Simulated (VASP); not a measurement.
# HgTe (P3_121) in VASP: further runs

The runs below take HgTe through relaxation of shape and atoms at fixed volume, single point, with r2SCAN.

Everything below comes from runs of VASP 6.6.1. Logs are shortened: lines on timing, memory, paths and dates and some standing lists are left out, and cuts for length are marked.

## Step 1: The cell of the first run

It takes space group P3_121 (No. 152, trigonal). The conventional cell has a = 4.628 Å, b = 4.628 Å, c = 10.281 Å, α = 90.00°, β = 90.00°, γ = 120.00°. Within 3.5 Å of Hg (site symmetry 2) lie 4 Te at 2.68 to 3.32 Å. Within 3.5 Å of Te (site symmetry 2) lie 4 Hg at 2.68 to 3.32 Å.

## Step 2: Relaxation of shape and atoms at fixed volume, r2SCAN (volume scaled by 0.97)

Input file POSCAR:

```
HgTe
1.0
    4.6278045028      0.0000000000      0.0000000000
   -2.3139022514      4.0077962631      0.0000000000
    0.0000000000      0.0000000000     10.2811507680
Hg Te
3 3
Direct
    0.3089662297      0.3089662297      0.0000000000
    0.0000000000      0.6910337703      0.6666666667
    0.6910337703      0.0000000000      0.3333333333
    0.4889075372      0.4889075372      0.5000000000
    0.0000000000      0.5110924628      0.1666666667
    0.5110924628      0.0000000000      0.8333333333
```

Input file INCAR.step1:

```
  PREC = Accurate
  ENCUT = 600
  ISMEAR = 0
  SIGMA = 0.02
  LREAL = False
  LASPH = True
  NELM = 100
  GGA = PE
  ALGO = Normal
  EDIFF = 1E-4
  LWAVE = True
  LCHARG = False
```

Input file INCAR.step2:

```
  PREC = Accurate
  ENCUT = 600
  EDIFF = 1E-6
  ISMEAR = 0
  SIGMA = 0.02
  LREAL = False
  LASPH = True
  NELM = 100
  ALGO = Normal
  ISIF = 4
  LWAVE = False
  LCHARG = False
  METAGGA = R2SCAN
  LMIXTAU = True
  IBRION = 2
  NSW = 50
  EDIFFG = -0.01
  ISTART = 1
```

Input file KPOINTS:

```
regular mesh
0
Gamma
  6 6 4
```

Potentials or basis: VASP PAW PBE potentials, release 64 (Hg, Te).

Run with:

```bash
$ cat potpaw_PBE.64/Hg/POTCAR potpaw_PBE.64/Te/POTCAR > POTCAR
$ cp INCAR.step1 INCAR
$ mpirun -np 1 vasp_std > vasp.out
$ cp INCAR.step2 INCAR
$ mpirun -np 1 vasp_std > vasp.out
```

OUTCAR:

```text
PREC = Accurate
   ENCUT = 600
   EDIFF = 1E-6
   ISMEAR = 0
   LREAL = False
   LASPH = True
   NELM = 100
   ISIF = 4
   METAGGA = R2SCAN
   IBRION = 2
   NSW = 50
   EDIFFG = -0.01
   ISTART = 1

 ion  position               nearest neighbor table
   1  0.309  0.309  0.000-   6 2.68   5 2.68   6 3.32   5 3.32   5 3.65   6 3.65
   2  0.000  0.691  0.667-   6 2.68   4 2.68   6 3.32   4 3.32   6 3.65   4 3.65
   3  0.691  0.000  0.333-   5 2.68   4 2.68   5 3.32   4 3.32   5 3.65   4 3.65
   4  0.489  0.489  0.500-   3 2.68   2 2.68   3 3.32   2 3.32   2 3.65   3 3.65
   5  0.000  0.511  0.167-   3 2.68   1 2.68   3 3.32   1 3.32   3 3.65   1 3.65
   6  0.511  0.000  0.833-   2 2.68   1 2.68   2 3.32   1 3.32   2 3.65   1 3.65

  LATTYP: Found a hexagonal cell.
 ALAT       =     4.6278045028
 C/A-ratio  =     2.2216043832

  Lattice vectors:

 A1 = (   4.6278045028,   0.0000000000,   0.0000000000)
 A2 = (  -2.3139022514,   4.0077962631,   0.0000000000)
 A3 = (   0.0000000000,   0.0000000000,  10.2811507680)

Analysis of symmetry for initial positions (statically):
=====================================================================
 Subroutine PRICEL returns:
 Original cell was already a primitive cell.

 Routine SETGRP: Setting up the symmetry group for a
 hexagonal supercell.

 Subroutine GETGRP returns: Found  6 space group operations
 (whereof  2 operations were pure point group operations)
 out of a pool of 24 trial point group operations.

The static configuration has the point symmetry C_2 .
 The point group associated with its full space group is D_3 .

Analysis of symmetry for dynamics (positions and initial velocities):
=====================================================================
 Subroutine PRICEL returns:
 Original cell was already a primitive cell.

 Routine SETGRP: Setting up the symmetry group for a
 hexagonal supercell.

 Subroutine GETGRP returns: Found  6 space group operations
 (whereof  2 operations were pure point group operations)
 out of a pool of 24 trial point group operations.

The dynamic configuration has the point symmetry C_2 .
 The point group associated with its full space group is D_3 .

 Subroutine INISYM returns: Found  6 space group operations
 (whereof  2 operations are pure point group operations),
 and found     1 'primitive' translations

----------------------------------------------------------------------------------------

[... 89 lines left out ...]
 SYSTEM =  unknown system
   PREC   = accura    normal or accurate (medium, high low for compatibility)
   ISTART =      1    job   : 0-new  1-cont  2-samecut
   ICHARG =      0    charge: 1-file 2-atom 10-const
   ISPIN  =      1    spin polarized calculation?
   LNONCOLLINEAR =      F non collinear calculations
   LSORBIT =      F    spin-orbit coupling
   LASPH  =      T    aspherical Exc in radial PAW
   ENCUT  =  600.0 eV  44.10 Ry    6.64 a.u.   9.24  9.24 20.53*2*pi/ulx,y,z
   NELM   =    100;   NELMIN=  2; NELMDL=  0     # of ELM steps
   EDIFF  = 0.1E-05   stopping-criterion for ELM
   LREAL  =      F    real-space projection
   EDIFFG = -.1E-01   stopping-criterion for IOM
   NSW    =     50    number of steps for IOM
   IBRION =      2    ionic relax: 0-MD 1-quasi-New 2-CG
   NFREE  =      1    steps in history (QN), initial steepest desc. (CG)
   ISIF   =      4    stress and relaxation
   ISYM   =      2    0-nonsym 1-usesym 2-fastsym
   POTIM  = 0.5000    time-step for ionic-motion
   TEBEG  =    0.0;   TEEND  =   0.0 temperature during run
   PSTRESS=    0.0 pullay stress
   NELECT =      54.0000    total number of electrons
   NUPDOWN=      -1.0000    fix difference up-down
   EMIN   =  10.00;   EMAX   =-10.00  energy-range for DOS
   EFERMI =   0.00;   METHOD = LEGACY
   ISMEAR =     0;   SIGMA  =   0.02  broadening in eV -4-tet -1-fermi 0-gaus
   EFERMI_NEDOS =   21; number of points for ismear=-14 and -15
   IALGO  =     38    algorithm
   IMIX   =      4    mixing-type and parameters
     AMIX     =   0.40;   BMIX     =  1.00
     AMIX_MAG =   1.60;   BMIX_MAG =  1.00
  volume/ion in A,a.u.               =      31.78       214.47
  Fermi-wavevector in a.u.,A,eV,Ry     =   1.075058  2.031565 15.724934  1.155750
  Thomas-Fermi vector in A             =   2.210904
   LORBIT       =      0    0 simple, 1 ext, 2 COOP (PROOUT), +10 PAW based schemes
   METAGGA = R2SCAN    functional components
   LHFCALC =     F    Hartree Fock is set to
   AEXX    =    0.0000 exact exchange contribution
   IVDW    =     0    specifies the selected vdW correction
   LEPSILON=     F    determine dielectric tensor
   LRPA    =     F    only Hartree local field effects (RPA)
 conjugate gradient relaxation of ions
 non-spin polarized calculation
 Gauss-broadening in eV      SIGMA  =   0.02
  energy-cutoff  :      600.00
  volume of cell :      190.69
 maximum number of plane-waves:      6401
 NGX is ok and might be reduce to    40
   NGX = 19   NGY = 19   NGZ = 41

--------------------------------------- Ionic step        1  -------------------------------------------

 number of electron      54.0000000 magnetization

 Free energy of the ion-electron system (eV)
  ---------------------------------------------------
  ext. energy  EPLUGINS =         0.00000000
  ---------------------------------------------------
  free energy    TOTEN  =      -225.23802615 eV

  energy without entropy =     -225.23802615  energy(sigma->0) =     -225.23802615

------------------------ aborting loop because EDIFF is reached ----------------------------------------

  FORCE on cell =-STRESS in cart. coord.  units (eV):
  Direction    XX          YY          ZZ          XY          YZ          ZX
  --------------------------------------------------------------------------------------
  -------------------------------------------------------------------------------------
  Total        1.8010914      1.8010914      2.1986260     -0.0000000      0.0000000      0.0000000
  in kB       15.1329627     15.1329627     18.4730914     -0.0000000      0.0000000      0.0000000
  external PRESSURE =      16.2463389 kB  Pullay stress =       0.0000000 kB
[... 267 lines left out ...]
--------------------------------------- Ionic step        8  -------------------------------------------

 number of electron      53.9999995 magnetization

 Free energy of the ion-electron system (eV)
  ---------------------------------------------------
  ext. energy  EPLUGINS =         0.00000000
  ---------------------------------------------------
  free energy    TOTEN  =      -225.26194099 eV

  energy without entropy =     -225.26194099  energy(sigma->0) =     -225.26194099

 E-fermi :   3.3648     XC(G=0):  -9.7397

 val. band max:        3.2793534828   @ k =   0.0000   0.0000   0.5000
 cond. band min:       3.9992740648   @ k =   0.0000   0.0000   0.0000
 fundamental gap:      0.7199205820
 Fermi energy:         3.3647549853

 k-point     1 :       0.0000    0.0000    0.0000
  band No.  band energies     occupation
      1      -9.0987      2.00000
      2      -8.1881      2.00000
      3      -8.1881      2.00000
      4      -4.3289      2.00000
      5      -4.3289      2.00000
      6      -4.0474      2.00000
[... 862 lines left out ...]
  FREE ENERGIE OF THE ION-ELECTRON SYSTEM (eV)
  ---------------------------------------------------
  free  energy   TOTEN  =      -225.2619409889 eV

  energy  without entropy=     -225.2619409889  energy(sigma->0) =     -225.26194099

 reached required accuracy - stopping structural energy minimisation
```

OSZICAR.step1:

```text
N       E                     dE             d eps       ncg     rms          rms(c)
DAV:   1     0.390322981421E+03    0.39032E+03   -0.25956E+04  1536   0.166E+03
DAV:   2     0.112545032262E+02   -0.37907E+03   -0.37058E+03  1696   0.348E+02
DAV:   3    -0.109325709891E+02   -0.22187E+02   -0.22053E+02  1864   0.807E+01
DAV:   4    -0.112420334330E+02   -0.30946E+00   -0.30932E+00  1776   0.895E+00
DAV:   5    -0.112458112374E+02   -0.37778E-02   -0.37776E-02  1880   0.102E+00    0.125E+01
DAV:   6    -0.105131523279E+02    0.73266E+00   -0.21431E+00  1648   0.127E+01    0.101E+01
DAV:   7    -0.104976608677E+02    0.15491E-01   -0.67865E-01  1704   0.369E+00    0.335E+00
DAV:   8    -0.104912707061E+02    0.63902E-02   -0.64165E-02  1640   0.213E+00    0.121E+00
DAV:   9    -0.104913742735E+02   -0.10357E-03   -0.62172E-03  1832   0.622E-01    0.344E-01
DAV:  10    -0.104911942662E+02    0.18001E-03   -0.93981E-04  1752   0.241E-01    0.109E-01
DAV:  11    -0.104912412942E+02   -0.47028E-04   -0.54367E-04  1616   0.165E-01
   1 F= -.10491241E+02 E0= -.10491241E+02  d E =-.106287E-12
```

Wall time 37 min (1 thread of Intel Xeon Platinum 8488C (Sapphire Rapids), shared host); peak memory 0.48 GiB.

What came out:

| Item | Value |
| --- | --- |
| Free energy | -225.2619 eV |
| Energy gained by relaxing | 4.0 meV/atom |
| Ionic steps | 8 |
| Pressure after relaxing | 0.5 GPa |
| Largest force after relaxing | 0.009 eV/Å |
| Band gap on the k mesh | 0.72 eV, indirect (least direct gap 0.93 eV) |

Forces on the atoms (eV/Å):
```
Hg  -0.005 -0.008  0.000
Hg  -0.005  0.008  0.000
Hg   0.009  0.000  0.000
Te  -0.004 -0.006  0.000
Te  -0.004  0.006  0.000
Te   0.007  0.000  0.000
```

Step by step:
```
step  energy change (eV)  largest force (eV/Å)  pressure (GPa)  volume (Å³)
   1              0.0000                0.2567            1.62       190.69
   2             -0.0089                0.1780            1.36       190.69
   3             -0.0177                0.0589            0.64       190.69
   4             -0.0180                0.0554            0.75       190.69
   5             -0.0186                0.0523            0.73       190.69
   6             -0.0204                0.0426            0.69       190.69
   7             -0.0229                0.0245            0.61       190.69
   8             -0.0239                0.0092            0.45       190.69
```

Final structure:
```
CELL_PARAMETERS angstrom
4.61132 0.00000 0.00000
-2.30566 3.99352 0.00000
0.00000 0.00000 10.35477
ATOMIC_POSITIONS crystal
Hg 0.33003 0.33003 0.00000
Hg 0.00000 0.66997 0.66667
Hg 0.66997 0.00000 0.33333
Te 0.47774 0.47774 0.50000
Te 0.00000 0.52226 0.16667
Te 0.52226 0.00000 0.83333
```

Caveat: the cell differs from its parent crystal (volume scaled by 0.97); the PAW data sets were made with another functional, which shifts forces and pressure a little; spin-orbit coupling is left out, which moves the levels of the heavy elements.

(Continued in part 2 of 2.)
